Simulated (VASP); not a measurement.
Write the native input for VASP 6.6.1 that does the following.

```yaml
Task: single point
Functional: PBEsol
Potentials_or_basis: VASP PAW PBE potentials, release 64 (W_sv, Se)
Cutoff: 520 eV
k_mesh: 12 × 12 × 6
Occupations: gaussian, width 0.05 eV
Spin: collinear spin
Starting_moments: "[0.05, 0.0, 0.0] μB"
Dipole_correction: no
Further_INCAR_settings: ALGO = Normal; EDIFF = 1e-06; NBANDS = 24
```

The structure of WSe2 lies in POSCAR:

```
WSe2
1.0
    3.2461318971      0.0000000000      0.0000000000
   -1.6230659486      2.8112326869      0.0000000000
    0.0000000000      0.0000000000      6.8379292143
W Se
1 2
Direct
    0.0000000000      0.0000000000      0.0000000000
    0.3333333333      0.6666666667      0.2511982330
    0.6666666667      0.3333333333      0.7488017670
```

The input as run:

INCAR

```
PREC = Accurate
ENCUT = 520
EDIFF = 1E-6
ISMEAR = 0
SIGMA = 0.05
LREAL = F
LASPH = T
NELM = 150
ALGO = Normal
ISIF = 2
LWAVE = F
LCHARG = F
ISPIN = 2
MAGMOM = 0.05 0 0
LORBIT = 11
LMAXMIX = 4
GGA = PS
NBANDS = 24
```

KPOINTS

```
Automatic mesh
0
Gamma
  12 12 6
```

Potentials or basis: VASP PAW PBE potentials, release 64 (W_sv, Se).

Run with:

```console
$ cat potpaw_PBE.64/W_sv/POTCAR potpaw_PBE.64/Se/POTCAR > POTCAR
$ mpirun -np 1 vasp_std > vasp.out
```

Results of the run:

```yaml
Pressure: 0.0 GPa
Largest_force: 0.057 eV/Å
Band_gap_on_the_k_mesh: zero (filled and empty bands overlap)
Net_moment: 0.00 μB per cell
Valence_electrons_inside_the_program's_atomic_spheres: W 11.98; Se 3.87
```

Caveat: the PAW data sets were made with another functional, which shifts forces and pressure a little; spin-orbit coupling is left out, which moves the levels of the heavy elements; this functional lacks dispersion, which binds layers or chains, so the pressure and a relaxed spacing across them are unreliable.

Run time: 2.5 min on 1 thread of Intel Xeon 8481C (shared host), peak memory 0.36 GiB.
